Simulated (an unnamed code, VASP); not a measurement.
One calculation of Si, two programs

```
Si
1.0
     0.00000    1.98726    2.06370
     1.98726    0.00000    2.06370
     1.98726    1.98726    0.00000
Si
1
Direct
  0.00000 0.00000 0.00000
```

Change from the starting cell: strain +0.040 along x and y, +0.080 along z, atoms carried along.

Alike in both runs: task single point; functional PBEsol; k mesh 22 × 22 × 22; occupations gaussian, width 0.15 eV; no spin polarisation.

|  | VASP | unnamed code |
| --- | --- | --- |
| version | VASP 6.6.1 | unnamed code |
| potentials or method | VASP PAW PBE potentials, release 64 (Si) | scalar-relativistic, plane waves, PAW |
| plane-wave cutoff (eV) | 520 | 420 |
| valence electrons in the cell | 4 | 4 |

```csv
,VASP,unnamed code,unnamed code less VASP
gap on the k mesh at the Fermi level (eV),none,none,-
pressure (GPa),-9.8,-9.9,-0.08
"traceless stress, the component that is largest in VASP (GPa)",0.62,0.62,+0.002
```

VASP's potentials were made for PBE, not for PBEsol. A gap of «none» marks a metal or a gap that the smearing closes.
